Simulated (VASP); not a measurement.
# SnPb3S4 (Cmmm) in VASP: single point with PBE

Aim: the single point of SnPb3S4 with PBE.

Program: VASP 6.6.1. These are calculated values, not measurements. Logs are shortened: lines on timing, memory, paths and dates and some standing lists are left out, and cuts for length are marked.

## 1. The cell of the first run

Symmetry: Cmmm, No. 65, orthorhombic system. Conventional cell: a = 8.095 Å, b = 11.444 Å, c = 4.045 Å, α = 90.00°, β = 90.00°, γ = 90.00°. Within 3.7 Å of Sn (site symmetry mmm) lie 6 S at 2.82 Å. Pb (site symmetry 2/m) has 6 S at 2.86 Å within 3.8 Å. Within 3.8 Å of Pb (site symmetry mmm) lie 6 S at 2.90 Å. S (site symmetry 2mm) has 2 Sn at 2.82 Å and 4 Pb at 2.86 to 2.90 Å within 3.7 Å. S (site symmetry m2m) has 1 Sn at 2.82 Å and 5 Pb at 2.86 to 2.90 Å within 3.7 Å.

## 2. Single point, PBE (23.42 Å³/atom)

File INCAR:

```
PREC = Accurate
ENCUT = 520
EDIFF = 1E-7
ISMEAR = 0
SIGMA = 0.1
LREAL = False
LASPH = True
NELM = 60
ALGO = Normal
ISIF = 2
LWAVE = False
LCHARG = False
GGA = PE
NBANDS = 50
```

File KPOINTS:

```
regular mesh
0
Gamma
  6 6 10
```

File POSCAR:

```
SnPb3S4
1.0
    4.0477173485     -5.7221845472      0.0000000000
    4.0477173485      5.7221845472      0.0000000000
    0.0000000000      0.0000000000      4.0451142256
Sn Pb S
1 3 4
Direct
    0.0000000000      0.0000000000      0.5000000000
    0.0000000000      0.5000000000      0.0000000000
    0.5000000000      0.5000000000      0.5000000000
    0.5000000000      0.0000000000      0.0000000000
    0.7566591506      0.7566591506      0.0000000000
    0.7534404542      0.2465595458      0.5000000000
    0.2465595458      0.7534404542      0.5000000000
    0.2433408494      0.2433408494      0.0000000000
```

Potentials or basis: VASP PAW PBE potentials, release 64 (Sn_d, Pb_d, S).

Launch:

```console
> cat potpaw_PBE.64/Sn_d/POTCAR potpaw_PBE.64/Pb_d/POTCAR potpaw_PBE.64/S/POTCAR > POTCAR
> mpirun -np 1 vasp_std > vasp.out
```

OUTCAR:

```text
PREC = Accurate
   ENCUT = 520
   EDIFF = 1E-7
   ISMEAR = 0
   LREAL = False
   LASPH = True
   NELM = 60
   ISIF = 2
   GGA = PE

 ion  position               nearest neighbor table
   1  0.000  0.000  0.500-   6 2.82   7 2.82   5 2.82   8 2.82   5 2.82   8 2.82
   2  0.000  0.500  0.000-   6 2.86   7 2.86   6 2.86   7 2.86   5 2.86   8 2.86   3 4.05   3 4.05
                             3 4.05   3 4.05   4 4.05   4 4.05
   3  0.500  0.500  0.500-   5 2.90   8 2.90   5 2.90   8 2.90   7 2.90   6 2.90   2 4.05   4 4.05
                             2 4.05   4 4.05   4 4.05   4 4.05   2 4.05   2 4.05
   4  0.500  0.000  0.000-   6 2.86   7 2.86   6 2.86   7 2.86   5 2.86   8 2.86   3 4.05   3 4.05
                             3 4.05   3 4.05   2 4.05   2 4.05
   5  0.757  0.757  0.000-   1 2.82   1 2.82   4 2.86   2 2.86   3 2.90   3 2.90
   6  0.753  0.247  0.500-   1 2.82   2 2.86   4 2.86   2 2.86   4 2.86   3 2.90
   7  0.247  0.753  0.500-   1 2.82   2 2.86   4 2.86   2 2.86   4 2.86   3 2.90
   8  0.243  0.243  0.000-   1 2.82   1 2.82   4 2.86   2 2.86   3 2.90   3 2.90

  LATTYP: Found a base centered orthorhombic cell.
 ALAT       =     8.0954346970
 B/A-ratio  =     1.4136818494
 C/A-ratio  =     0.4996784456

  Lattice vectors:

 A1 = (   4.0477173485,  -5.7221845472,   0.0000000000)
 A2 = (   4.0477173485,   5.7221845472,   0.0000000000)
 A3 = (   0.0000000000,   0.0000000000,   4.0451142256)

Analysis of symmetry for initial positions (statically):
=====================================================================
 Subroutine PRICEL returns:
 Original cell was already a primitive cell.

 Routine SETGRP: Setting up the symmetry group for a
 base centered orthorhombic supercell.

 Subroutine GETGRP returns: Found  8 space group operations
 (whereof  8 operations were pure point group operations)
 out of a pool of  8 trial point group operations.

The static configuration has the point symmetry D_2h.

Analysis of symmetry for dynamics (positions and initial velocities):
=====================================================================
 Subroutine PRICEL returns:
 Original cell was already a primitive cell.

 Routine SETGRP: Setting up the symmetry group for a
 base centered orthorhombic supercell.

 Subroutine GETGRP returns: Found  8 space group operations
 (whereof  8 operations were pure point group operations)
 out of a pool of  8 trial point group operations.

The dynamic configuration has the point symmetry D_2h.

 Subroutine INISYM returns: Found  8 space group operations
 (whereof  8 operations are pure point group operations),
 and found     1 'primitive' translations

----------------------------------------------------------------------------------------

                                     Primitive cell

  volume of cell :     187.3841

  direct lattice vectors                    reciprocal lattice vectors
     4.047717348 -5.722184547  0.000000000     0.123526412 -0.087379216  0.000000000
     4.047717348  5.722184547  0.000000000     0.123526412  0.087379216  0.000000000
     0.000000000  0.000000000  4.045114226     0.000000000  0.000000000  0.247211808

  length of vectors
     7.009094929  7.009094929  4.045114226     0.151307309  0.151307309  0.247211808

  position of ions in fractional coordinates (direct lattice)
     0.000000000  0.000000000  0.500000000
     0.000000000  0.500000000  0.000000000
     0.500000000  0.500000000  0.500000000
     0.500000000  0.000000000  0.000000000
     0.756659151  0.756659151  0.000000000
     0.753440454  0.246559546  0.500000000
     0.246559546  0.753440454  0.500000000
     0.243340849  0.243340849  0.000000000

  ion indices of the primitive-cell ions
   primitive index   ion index
                 1           1
                 2           2
                 3           3
                 4           4
                 5           5
                 6           6
                 7           7
                 8           8

----------------------------------------------------------------------------------------

 KPOINTS: regular mesh

Automatic generation of k-mesh.
 Grid dimensions read from file:
 generate k-points for:    6    6   10

 Generating k-lattice:

  Cartesian coordinates                     Fractional coordinates (reciprocal lattice)
     0.020587735 -0.014563203  0.000000000     0.166666667  0.000000000  0.000000000
     0.020587735  0.014563203  0.000000000     0.000000000  0.166666667  0.000000000
     0.000000000  0.000000000  0.024721181     0.000000000  0.000000000  0.100000000

  Length of vectors
     0.025217885  0.025217885  0.024721181

  Shift w.r.t. Gamma in fractional coordinates (k-lattice)
     0.000000000  0.000000000  0.000000000

 Subroutine IBZKPT returns following result:
 ===========================================

 Found     78 irreducible k-points:

 Following reciprocal coordinates:
            Coordinates               Weight
  0.000000  0.000000  0.000000      1.000000
  0.166667  0.000000  0.000000      4.000000
  0.333333 -0.000000  0.000000      4.000000
  0.500000 -0.000000  0.000000      2.000000
  0.166667  0.166667  0.000000      2.000000
  0.333333  0.166667  0.000000      4.000000
[... 16 lines left out ...]
  0.333333  0.333333  0.100000      4.000000
  0.500000  0.333333  0.100000      8.000000
 [... further k-points ...]
   k-points           NKPTS =     78   k-points in BZ     NKDIM =     78   number of bands    NBANDS=     50
   number of dos      NEDOS =    301   number of ions     NIONS =      8
   total plane-waves  NPLWV =  87480
   dimension x,y,z NGX =    54 NGY =   54 NGZ =   30
   dimension x,y,z NGXF=   108 NGYF=  108 NGZF=   60
   ions per type =               1   3   4
   NGX,Y,Z   is equivalent  to a cutoff of  12.81, 12.81, 12.33 a.u.
   NGXF,Y,Z  is equivalent  to a cutoff of  25.62, 25.62, 24.66 a.u.
 SYSTEM =  unknown system
   PREC   = accura    normal or accurate (medium, high low for compatibility)
   ISTART =      0    job   : 0-new  1-cont  2-samecut
   ICHARG =      2    charge: 1-file 2-atom 10-const
   ISPIN  =      1    spin polarized calculation?
   LNONCOLLINEAR =      F non collinear calculations
   LSORBIT =      F    spin-orbit coupling
   LASPH  =      T    aspherical Exc in radial PAW
   ENCUT  =  520.0 eV  38.22 Ry    6.18 a.u.  13.03 13.03  7.52*2*pi/ulx,y,z
   NELM   =     60;   NELMIN=  2; NELMDL= -5     # of ELM steps
   EDIFF  = 0.1E-06   stopping-criterion for ELM
   LREAL  =      F    real-space projection
   EDIFFG = 0.1E-05   stopping-criterion for IOM
   NSW    =      0    number of steps for IOM
   IBRION =     -1    ionic relax: 0-MD 1-quasi-New 2-CG
   NFREE  =      0    steps in history (QN), initial steepest desc. (CG)
   ISIF   =      2    stress and relaxation
   ISYM   =      2    0-nonsym 1-usesym 2-fastsym
   POTIM  = 0.5000    time-step for ionic-motion
   TEBEG  =    0.0;   TEEND  =   0.0 temperature during run
   PSTRESS=    0.0 pullay stress
   NELECT =      80.0000    total number of electrons
   NUPDOWN=      -1.0000    fix difference up-down
   EMIN   =  10.00;   EMAX   =-10.00  energy-range for DOS
   EFERMI =   0.00;   METHOD = LEGACY
   ISMEAR =     0;   SIGMA  =   0.10  broadening in eV -4-tet -1-fermi 0-gaus
   EFERMI_NEDOS =   21; number of points for ismear=-14 and -15
   IALGO  =     38    algorithm
   IMIX   =      4    mixing-type and parameters
     AMIX     =   0.40;   BMIX     =  1.00
     AMIX_MAG =   1.60;   BMIX_MAG =  1.00
  volume/ion in A,a.u.               =      23.42       158.07
  Fermi-wavevector in a.u.,A,eV,Ry     =   1.232709  2.329482 20.675024  1.519571
  Thomas-Fermi vector in A             =   2.367468
   LORBIT       =      0    0 simple, 1 ext, 2 COOP (PROOUT), +10 PAW based schemes
   GGA     = PE    functional components
   LHFCALC =     F    Hartree Fock is set to
   AEXX    =    0.0000 exact exchange contribution
   IVDW    =     0    specifies the selected vdW correction
   LEPSILON=     F    determine dielectric tensor
   LRPA    =     F    only Hartree local field effects (RPA)
 non-spin polarized calculation
 Gauss-broadening in eV      SIGMA  =   0.10
  energy-cutoff  :      520.00
  volume of cell :      187.38
 maximum number of plane-waves:      5094
 NGX is ok and might be reduce to    54

 number of electron      79.9999990 magnetization

 Free energy of the ion-electron system (eV)
  ---------------------------------------------------
  ext. energy  EPLUGINS =         0.00000000
  ---------------------------------------------------
  free energy    TOTEN  =       -34.42915224 eV

  energy without entropy =      -34.42839680  energy(sigma->0) =      -34.42877452

 E-fermi :   7.3688     XC(G=0): -10.1526

 val. band max:        7.3219858102   @ k =   0.5000   0.5000   0.5000
 cond. band min:       7.3772963725   @ k =   0.5000   0.5000   0.5000
 fundamental gap:      0.0553105623
 Fermi energy:         7.3688126763

 k-point     1 :       0.0000    0.0000    0.0000
  band No.  band energies     occupation
      1     -14.3248      2.00000
      2     -14.3071      2.00000
      3     -14.3066      2.00000
      4     -14.3009      2.00000
      5     -14.2927      2.00000
      6      -9.9798      2.00000
[... 42 lines left out ...]
     49      12.6563      0.00000
     50      12.6659      0.00000

 k-point     2 :       0.1667    0.0000    0.0000
  band No.  band energies     occupation
      1     -14.3247      2.00000
      2     -14.3071      2.00000
      3     -14.3066      2.00000
      4     -14.3009      2.00000
      5     -14.2926      2.00000
      6      -9.9708      2.00000
[... 42 lines left out ...]
     49      12.1259      0.00000
     50      12.1306      0.00000

 k-point     3 :       0.3333   -0.0000    0.0000
  band No.  band energies     occupation
      1     -14.3247      2.00000
      2     -14.3070      2.00000
      3     -14.3066      2.00000
      4     -14.3008      2.00000
      5     -14.2926      2.00000
      6      -9.9488      2.00000
[... 1102 lines left out ...]
     49      11.2367      0.00000
     50      11.3097      0.00000

 k-point    24 :       0.5000    0.3333    0.1000
  band No.  band energies     occupation
      1     -14.3229      2.00000
      2     -14.3088      2.00000
      3     -14.3058      2.00000
      4     -14.3006      2.00000
      5     -14.2933      2.00000
      6      -9.9054      2.00000
[... 42 lines left out ...]
     49      11.1607      0.00000
     50      11.4017      0.00000

 [... further k-points ...]

------------------------ aborting loop because EDIFF is reached ----------------------------------------

  FORCE on cell =-STRESS in cart. coord.  units (eV):
  Direction    XX          YY          ZZ          XY          YZ          ZX
  --------------------------------------------------------------------------------------
  -------------------------------------------------------------------------------------
  Total       10.2023317     10.2020206     10.2002921      0.0000000      0.0000000      0.0000000
  in kB       87.2322751     87.2296144     87.2148361      0.0000000      0.0000000      0.0000000
  external PRESSURE =      87.2255752 kB  Pullay stress =       0.0000000 kB

 VOLUME and BASIS-vectors are now :
 -----------------------------------------------------------------------------
  energy-cutoff  :      520.00
  volume of cell :      187.38
      direct lattice vectors                 reciprocal lattice vectors
     4.047717348 -5.722184547  0.000000000     0.123526412 -0.087379216  0.000000000
     4.047717348  5.722184547  0.000000000     0.123526412  0.087379216  0.000000000
     0.000000000  0.000000000  4.045114226     0.000000000  0.000000000  0.247211808

 POSITION                                       TOTAL-FORCE (eV/Angst)
 -----------------------------------------------------------------------------------
      0.00000      0.00000      2.02256        -0.000000      0.000000      0.000000
      2.02386      2.86109      0.00000        -0.000000      0.000000      0.000000
      4.04772      0.00000      2.02256        -0.000000      0.000000      0.000000
      2.02386     -2.86109      0.00000        -0.000000      0.000000      0.000000
      6.12548      0.00000      0.00000        -0.001948      0.000000      0.000000
      4.04772     -2.90047      2.02256        -0.000000      0.001473      0.000000
      4.04772      2.90047      2.02256        -0.000000     -0.001473      0.000000
      1.96995      0.00000      0.00000         0.001948      0.000000      0.000000
 -----------------------------------------------------------------------------------
    total drift:                               -0.000000     -0.000000      0.000000

  FREE ENERGIE OF THE ION-ELECTRON SYSTEM (eV)
  ---------------------------------------------------
  free  energy   TOTEN  =       -34.4291522408 eV

  energy  without entropy=      -34.4283967987  energy(sigma->0) =      -34.42877452
```

Wall time 20 min (1 thread of Intel Xeon 8481C, shared host); peak memory 0.71 GiB.

What came out:

| Item | Value |
| --- | --- |
| Free energy | -34.4292 eV |
| Pressure | 8.7 GPa |
| Band gap on the k mesh | 0.06 eV |

Levels at points of the mesh, in eV from the valence-band top:
| k point | band 38 | band 39 | band 40 | band 41 | band 42 | band 43 |
| --- | --- | --- | --- | --- | --- | --- |
| (0.00, 0.00, 0.00) | -2.31 | -0.02 | 0.00 | 0.07 | 0.50 | 1.49 |
| (0.50, 0.00, 0.00) | -2.45 | -1.33 | -1.19 | 2.08 | 2.42 | 2.66 |
| (0.50, 0.50, 0.00) | -2.10 | -0.99 | -0.67 | 1.21 | 1.32 | 2.07 |
| (0.00, 0.00, 0.50) | -1.30 | -0.99 | -0.53 | 1.19 | 1.33 | 1.89 |
| (0.50, 0.00, 0.50) | -2.77 | -2.56 | -2.08 | 2.55 | 2.68 | 2.71 |
| (0.50, 0.50, 0.50) | -2.31 | -0.03 | 0.00 | 0.06 | 0.52 | 1.48 |

Caveat: the cell stands under pressure; spin-orbit coupling is left out, which moves the levels of the heavy elements.
